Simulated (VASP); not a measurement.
# Gd (Fm-3m) in VASP: a series of runs

Runs on Gd. Level: PBE. Tasks: relaxation of cell and atoms, single point.

Everything below comes from runs of VASP 6.6.1. Logs are shortened: lines on timing, memory, paths and dates and some standing lists are left out, and cuts for length are marked.

## Step 1: The cell of the first run

The structure is cubic, space group Fm-3m (No. 225). Conventional cell: a = 4.904 Å, b = 4.904 Å, c = 4.904 Å, α = 90.00°, β = 90.00°, γ = 90.00°. Gd (site symmetry m-3m) has 12 Gd at 3.47 Å within 4.6 Å.

This isn't the form of Gd at room conditions, which is hcp.

## Step 2: Relaxation of cell and atoms, PBE, collinear spin, ferromagnetic start, target pressure 4.4 GPa, at which the enthalpy is minimised

Contents of INCAR:

```
SYSTEM = Gd
PREC     = Accurate       ! precision mode
ENCUT    = 600            ! plane-wave cutoff, eV
EDIFF    = 1E-6           ! SCF threshold, eV
ISMEAR   = -1             ! smearing method
SIGMA    = 0.1            ! smearing width, eV
LREAL    = .FALSE.        ! projectors in reciprocal space
LASPH    = .TRUE.         ! aspherical terms in the spheres
NELM     = 150            ! most SCF steps
ALGO     = Normal         ! electronic algorithm
ISIF     = 3              ! what is computed and relaxed
LWAVE    = .FALSE.        ! write WAVECAR
LCHARG   = .FALSE.        ! write CHGCAR
ISPIN    = 2              ! spin polarisation
MAGMOM   = 7              ! initial moments
LORBIT   = 11             ! projections on sites
LMAXMIX  = 6              ! l up to which the mixer works
GGA      = PE             ! functional
IBRION   = 2              ! ionic algorithm
NSW      = 32             ! ionic steps
EDIFFG   = -0.005         ! ionic threshold
PSTRESS  = 44.0
```

Contents of KPOINTS:

```
Automatic mesh
0
G
  14 14 14
  0 0 0
```

Contents of POSCAR:

```
Gd
1.0
    0.0000000000      2.4522493180      2.4522493180
    2.4522493180      0.0000000000      2.4522493180
    2.4522493180      2.4522493180      0.0000000000
Gd
1
Direct
    0.0000000000      0.0000000000      0.0000000000
```

Potentials or basis: VASP PAW PBE potentials, release 64 (Gd).

On the command line:

```sh
> cat potpaw_PBE.64/Gd/POTCAR > POTCAR
> mpirun -np 1 vasp_std > vasp.out
```

OUTCAR:

```text
SYSTEM = Gd
   PREC = Accurate
   ENCUT = 600
   EDIFF = 1E-6
   ISMEAR = -1
   LREAL = .FALSE.
   LASPH = .TRUE.
   NELM = 150
   ISIF = 3
   ISPIN = 2
   LORBIT = 11
   GGA = PE
   IBRION = 2
   NSW = 32
   EDIFFG = -0.005
   PSTRESS = 44.0

 ion  position               nearest neighbor table
   1  0.000  0.000  0.000-

  LATTYP: Found a face centered cubic cell.
 ALAT       =     4.9044986360

  Lattice vectors:

 A1 = (   0.0000000000,   2.4522493180,   2.4522493180)
 A2 = (   2.4522493180,   0.0000000000,   2.4522493180)
 A3 = (   2.4522493180,   2.4522493180,   0.0000000000)

Analysis of symmetry for initial positions (statically):
=====================================================================
 Subroutine PRICEL returns:
 Original cell was already a primitive cell.

 Routine SETGRP: Setting up the symmetry group for a
 face centered cubic supercell.

 Subroutine GETGRP returns: Found 48 space group operations
 (whereof 48 operations were pure point group operations)
 out of a pool of 48 trial point group operations.

The static configuration has the point symmetry O_h .

Analysis of symmetry for dynamics (positions and initial velocities):
=====================================================================
 Subroutine PRICEL returns:
 Original cell was already a primitive cell.

 Routine SETGRP: Setting up the symmetry group for a
 face centered cubic supercell.

 Subroutine GETGRP returns: Found 48 space group operations
 (whereof 48 operations were pure point group operations)
 out of a pool of 48 trial point group operations.

The dynamic configuration has the point symmetry O_h .

Analysis of structural, dynamic, and magnetic symmetry:
=====================================================================
 Subroutine PRICEL returns:
 Original cell was already a primitive cell.

 Routine SETGRP: Setting up the symmetry group for a
 face centered cubic supercell.

 Subroutine GETGRP returns: Found 48 space group operations
 (whereof 48 operations were pure point group operations)
 out of a pool of 48 trial point group operations.

The overall configuration has the point symmetry O_h .

 Subroutine INISYM returns: Found 48 space group operations
 (whereof 48 operations are pure point group operations),
 and found     1 'primitive' translations

----------------------------------------------------------------------------------------

                                     Primitive cell

  volume of cell :      29.4933
[... 92 lines left out ...]
   NFREE  =      1    steps in history (QN), initial steepest desc. (CG)
   ISIF   =      3    stress and relaxation
   ISYM   =      2    0-nonsym 1-usesym 2-fastsym
   POTIM  = 0.5000    time-step for ionic-motion
   TEBEG  =    0.0;   TEEND  =   0.0 temperature during run
   PSTRESS=   44.0 pullay stress
   NELECT =      18.0000    total number of electrons
   NUPDOWN=      -1.0000    fix difference up-down
   EMIN   =  10.00;   EMAX   =-10.00  energy-range for DOS
   EFERMI =   0.00;   METHOD = LEGACY
   ISMEAR =    -1;   SIGMA  =   0.10  broadening in eV -4-tet -1-fermi 0-gaus
   EFERMI_NEDOS =   21; number of points for ismear=-14 and -15
   IALGO  =     38    algorithm
   IMIX   =      4    mixing-type and parameters
     AMIX     =   0.40;   BMIX     =  1.00
     AMIX_MAG =   1.60;   BMIX_MAG =  1.00
  volume/ion in A,a.u.               =      29.49       199.03
  Fermi-wavevector in a.u.,A,eV,Ry     =   1.388644  2.624157 26.236567  1.928333
  Thomas-Fermi vector in A             =   2.512751
   LORBIT       =     11    0 simple, 1 ext, 2 COOP (PROOUT), +10 PAW based schemes
   GGA     = PE    functional components
   LHFCALC =     F    Hartree Fock is set to
   AEXX    =    0.0000 exact exchange contribution
   IVDW    =     0    specifies the selected vdW correction
   LEPSILON=     F    determine dielectric tensor
   LRPA    =     F    only Hartree local field effects (RPA)
 conjugate gradient relaxation of ions
 spin polarized calculation
  energy-cutoff  :      600.00
  volume of cell :       29.49
 maximum number of plane-waves:      1006
   NGX = 13   NGY = 13   NGZ = 13

--------------------------------------- Ionic step        1  -------------------------------------------

 number of electron      17.9999999 magnetization       7.3225696

 Free energy of the ion-electron system (eV)
  ---------------------------------------------------
  ext. energy  EPLUGINS =         0.00000000
  ---------------------------------------------------
  free energy    TOTEN  =       -11.64996987 eV

  energy without entropy =      -11.58772686  energy(sigma->0) =      -11.61884837

------------------------ aborting loop because EDIFF is reached ----------------------------------------

  FORCE on cell =-STRESS in cart. coord.  units (eV):
  Direction    XX          YY          ZZ          XY          YZ          ZX
  --------------------------------------------------------------------------------------
  -------------------------------------------------------------------------------------
  Total        0.7756904      0.7756904      0.7756904     -0.0000000      0.0000000      0.0000000
  in kB       42.1381192     42.1381192     42.1381192     -0.0000000      0.0000000      0.0000000
  external PRESSURE =      -1.8618808 kB  Pullay stress =      44.0000000 kB
[... 61 lines left out ...]
--------------------------------------- Ionic step        3  -------------------------------------------

 number of electron      17.9999999 magnetization       7.3220202

 Free energy of the ion-electron system (eV)
  ---------------------------------------------------
  ext. energy  EPLUGINS =         0.00000000
  ---------------------------------------------------
  free energy    TOTEN  =       -11.64900383 eV

  energy without entropy =      -11.58666339  energy(sigma->0) =      -11.61783361

 E-fermi :   3.5788     XC(G=0): -10.5087

 val. band max:        3.5748175818   @ k =  -0.3571   0.2857   0.0714
 cond. band min:       3.5814781853   @ k =   0.5000   0.2857   0.0714
 fundamental gap:      0.0066606035
 Fermi energy:         3.5788037550

 spin component 1

 k-point     1 :       0.0000    0.0000    0.0000
  band No.  band energies     occupation
      1     -41.4686      1.00000
      2     -18.3670      1.00000
      3     -18.3670      1.00000
      4     -18.3670      1.00000
      5      -1.5914      1.00000
      6      -1.0988      1.00000
[... 459 lines left out ...]
      6      -1.0092      1.00000
[... 9 lines left out ...]
     16       6.9751      0.00000
     17       8.4503      0.00000

 [... further k-points ...]

 spin component 2

 k-point     1 :       0.0000    0.0000    0.0000
  band No.  band energies     occupation
      1     -38.3045      1.00000
      2     -16.0359      1.00000
      3     -16.0359      1.00000
      4     -16.0359      1.00000
      5      -0.8542      1.00000
      6       4.0109      0.01312
[... 503 lines left out ...]
  energy  without entropy=      -11.5866633925  energy(sigma->0) =      -11.61783361

  enthalpy is  TOTEN    =       -10.8399935417 eV   P V=        0.8090102853

 reached required accuracy - stopping structural energy minimisation

 total charge

# of ion       s       p       d       f       tot
--------------------------------------------------
    1        2.080   5.552   0.644   6.992  15.268

 magnetization (x)

# of ion       s       p       d       f       tot
--------------------------------------------------
    1        0.003  -0.059   0.147   6.795   6.886
```

It took 5.1 min on 1 thread of AMD EPYC 9R45 (Zen 5), shared host; peak memory 0.24 GiB.

What came out:

* Free energy: -11.6490 eV
* Relaxed volume: 29.46 Å³/atom
* Relaxed cell: a = 3.467 Å, b = 3.467 Å, c = 3.467 Å, α = 60.00°, β = 60.00°, γ = 60.00°
* Space group after relaxing (to 0.1 Å): Fm-3m (No. 225)
* Energy change on relaxing (the run minimises the enthalpy): +1.0 meV/atom
* Ionic steps: 3
* Pressure after relaxing: 4.4 GPa
* Net moment: 7.32 μB per cell
* Site moments: Gd +6.89 μB
* Valence electrons inside the program's atomic spheres: Gd 15.27

The path:
```
step  energy change (eV)  largest force (eV/Å)  pressure (GPa)  volume (Å³)
   1              0.0000                0.0000            4.21        29.49
   2              0.0041                0.0000            4.78        29.35
   3              0.0010                0.0000            4.41        29.46
```

Final structure:
```xyz
1
Lattice="0.0000 2.4513 2.4513 2.4513 0.0000 2.4513 2.4513 2.4513 0.0000" Properties=species:S:1:pos:R:3 pbc="T T T"
Gd    0.0000    0.0000    0.0000
```

Levels at points of the mesh, in eV from the Fermi level:
Spin up:
```
           k point  band 11  band 12  band 13  band 14  band 15  band 16
(0.00, 0.00, 0.00)    -4.45    -4.45     1.48     1.48     1.48     4.05
(0.50, 0.00, 0.00)    -4.44    -2.61     1.28     1.28     1.40     6.01
(0.50, 0.50, 0.00)    -4.47    -2.52    -1.69     3.12     6.05     6.59
```
Spin down:
| k point | band 3 | band 4 | band 5 | band 6 | band 7 | band 8 |
| --- | --- | --- | --- | --- | --- | --- |
| (0.00, 0.00, 0.00) | -19.61 | -19.61 | -4.43 | 0.43 | 0.70 | 0.70 |
| (0.50, 0.00, 0.00) | -19.77 | -19.77 | -1.81 | 0.47 | 0.73 | 0.73 |
| (0.50, 0.50, 0.00) | -20.04 | -20.04 | -1.88 | -0.87 | 0.76 | 0.77 |

Caveat: the cell is relaxed towards a set pressure, so the run minimises the enthalpy, not the energy; spin-orbit coupling is left out, which moves the levels of the heavy elements; semilocal functionals describe open f shells poorly, which spoils levels, moments and volumes. The state reached can hang on the start; a lower one may exist.

## Step 3: Single point, PBE, collinear spin, ferromagnetic start

Contents of INCAR:

```
  PREC = Accurate
  ENCUT = 520
  EDIFF = 1E-6
  ISMEAR = -1
  SIGMA = 0.1
  LREAL = F
  LASPH = T
  NELM = 150
  ALGO = Normal
  ISIF = 2
  LWAVE = F
  LCHARG = F
  ISPIN = 2
  MAGMOM = 7
  LORBIT = 11
  LMAXMIX = 6
  GGA = PE
  NBANDS = 19
```

Contents of KPOINTS:

```
Automatic mesh
0
Gamma
  14 14 14
```

POSCAR is that of step 2.

Potentials or basis: VASP PAW PBE potentials, release 64 (Gd).

On the command line:

```sh
> cat potpaw_PBE.64/Gd/POTCAR > POTCAR
> mpirun -np 1 vasp_std > vasp.out
```

OUTCAR:

```text
PREC = Accurate
   ENCUT = 520
   EDIFF = 1E-6
   ISMEAR = -1
   LREAL = F
   LASPH = T
   NELM = 150
   ISIF = 2
   ISPIN = 2
   LORBIT = 11
   GGA = PE

 ion  position               nearest neighbor table
   1  0.000  0.000  0.000-

  LATTYP: Found a face centered cubic cell.
 ALAT       =     4.9044986360

  Lattice vectors:

 A1 = (   0.0000000000,   2.4522493180,   2.4522493180)
 A2 = (   2.4522493180,   0.0000000000,   2.4522493180)
 A3 = (   2.4522493180,   2.4522493180,   0.0000000000)

Analysis of symmetry for initial positions (statically):
=====================================================================
 Subroutine PRICEL returns:
 Original cell was already a primitive cell.

 Routine SETGRP: Setting up the symmetry group for a
 face centered cubic supercell.

 Subroutine GETGRP returns: Found 48 space group operations
 (whereof 48 operations were pure point group operations)
 out of a pool of 48 trial point group operations.

The static configuration has the point symmetry O_h .

Analysis of symmetry for dynamics (positions and initial velocities):
=====================================================================
 Subroutine PRICEL returns:
 Original cell was already a primitive cell.

 Routine SETGRP: Setting up the symmetry group for a
 face centered cubic supercell.

 Subroutine GETGRP returns: Found 48 space group operations
 (whereof 48 operations were pure point group operations)
 out of a pool of 48 trial point group operations.

The dynamic configuration has the point symmetry O_h .

Analysis of structural, dynamic, and magnetic symmetry:
=====================================================================
 Subroutine PRICEL returns:
 Original cell was already a primitive cell.

 Routine SETGRP: Setting up the symmetry group for a
 face centered cubic supercell.

 Subroutine GETGRP returns: Found 48 space group operations
 (whereof 48 operations were pure point group operations)
[... 131 lines left out ...]
 spin polarized calculation
  energy-cutoff  :      520.00
  volume of cell :       29.49
 maximum number of plane-waves:       821
 NGX is ok and might be reduce to    28

 number of electron      17.9999999 magnetization       7.3226646

 Free energy of the ion-electron system (eV)
  ---------------------------------------------------
  ext. energy  EPLUGINS =         0.00000000
  ---------------------------------------------------
  free energy    TOTEN  =       -11.64774080 eV

  energy without entropy =      -11.58511350  energy(sigma->0) =      -11.61642715

 E-fermi :   3.5738     XC(G=0): -10.5024

 val. band max:        3.5697830230   @ k =  -0.3571   0.2857   0.0714
 cond. band min:       3.5778326527   @ k =   0.5000   0.2857   0.0714
 fundamental gap:      0.0080496298
 Fermi energy:         3.5737864560

 spin component 1

 k-point     1 :       0.0000    0.0000    0.0000
  band No.  band energies     occupation
      1     -41.4720      1.00000
      2     -18.3723      1.00000
      3     -18.3723      1.00000
      4     -18.3723      1.00000
      5      -1.5965      1.00000
      6      -1.1016      1.00000
[... 517 lines left out ...]
     18      14.5639      0.00000
     19      16.9272      0.00000

 [... further k-points ...]

 spin component 2

 k-point     1 :       0.0000    0.0000    0.0000
  band No.  band energies     occupation
      1     -38.3091      1.00000
      2     -16.0397      1.00000
      3     -16.0397      1.00000
      4     -16.0397      1.00000
      5      -0.8589      1.00000
      6       4.0026      0.01355
[... 517 lines left out ...]
     18      15.3642      0.00000
     19      18.0021      0.00000

 [... further k-points ...]

------------------------ aborting loop because EDIFF is reached ----------------------------------------

  FORCE on cell =-STRESS in cart. coord.  units (eV):
  Direction    XX          YY          ZZ          XY          YZ          ZX
  --------------------------------------------------------------------------------------
  -------------------------------------------------------------------------------------
  Total        0.8252157      0.8252157      0.8252157     -0.0000000      0.0000000     -0.0000000
  in kB       44.8284991     44.8284991     44.8284991     -0.0000000      0.0000000     -0.0000000
  external PRESSURE =      44.8284991 kB  Pullay stress =       0.0000000 kB

 VOLUME and BASIS-vectors are now :
 -----------------------------------------------------------------------------
  energy-cutoff  :      520.00
  volume of cell :       29.49
      direct lattice vectors                 reciprocal lattice vectors
     0.000000000  2.452249318  2.452249318    -0.203894439  0.203894439  0.203894439
     2.452249318  0.000000000  2.452249318     0.203894439 -0.203894439  0.203894439
     2.452249318  2.452249318  0.000000000     0.203894439  0.203894439 -0.203894439

 POSITION                                       TOTAL-FORCE (eV/Angst)
 -----------------------------------------------------------------------------------
      0.00000      0.00000      0.00000         0.000000      0.000000      0.000000
 -----------------------------------------------------------------------------------
    total drift:                               -0.000000     -0.000000     -0.000000

  FREE ENERGIE OF THE ION-ELECTRON SYSTEM (eV)
  ---------------------------------------------------
  free  energy   TOTEN  =       -11.6477407968 eV

  energy  without entropy=      -11.5851135022  energy(sigma->0) =      -11.61642715

 total charge

# of ion       s       p       d       f       tot
--------------------------------------------------
    1        2.080   5.552   0.643   6.993  15.268

 magnetization (x)

# of ion       s       p       d       f       tot
--------------------------------------------------
    1        0.003  -0.059   0.148   6.794   6.885
```

It took 4.2 min on 1 thread of AMD EPYC 7R13 (Zen 3), shared host; peak memory 0.22 GiB.

Results:

```yaml
Free_energy: -11.6477 eV
Pressure: 4.5 GPa
Net_moment: 7.32 μB per cell
Site_moments: Gd +6.88 μB
Valence_electrons_inside_the_program's_atomic_spheres: Gd 15.27
```

Levels at points of the mesh, in eV from the Fermi level:
Spin up:
| k point | band 9 | band 10 | band 11 | band 12 | band 13 | band 14 | band 15 | band 16 | band 17 | band 18 |
| --- | --- | --- | --- | --- | --- | --- | --- | --- | --- | --- |
| (0.00, 0.00, 0.00) | -4.59 | -4.45 | -4.45 | -4.45 | 1.48 | 1.48 | 1.48 | 4.05 | 4.05 | 9.53 |
| (0.50, 0.00, 0.00) | -4.47 | -4.47 | -4.44 | -2.61 | 1.28 | 1.28 | 1.39 | 6.00 | 6.00 | 9.19 |
| (0.50, 0.50, 0.00) | -4.49 | -4.49 | -4.47 | -2.51 | -1.68 | 3.11 | 6.04 | 6.59 | 6.59 | 9.10 |
Spin down:
| k point | band 2 | band 3 | band 4 | band 5 | band 6 | band 7 | band 8 | band 9 |
| --- | --- | --- | --- | --- | --- | --- | --- | --- |
| (0.00, 0.00, 0.00) | -19.61 | -19.61 | -19.61 | -4.43 | 0.43 | 0.69 | 0.69 | 0.69 |
| (0.50, 0.00, 0.00) | -20.83 | -19.77 | -19.77 | -1.81 | 0.46 | 0.72 | 0.72 | 0.76 |
| (0.50, 0.50, 0.00) | -20.74 | -20.04 | -20.04 | -1.88 | -0.86 | 0.76 | 0.76 | 0.76 |

Caveat: the cell stands under pressure; spin-orbit coupling is left out, which moves the levels of the heavy elements; semilocal functionals describe open f shells poorly, which spoils levels, moments and volumes.
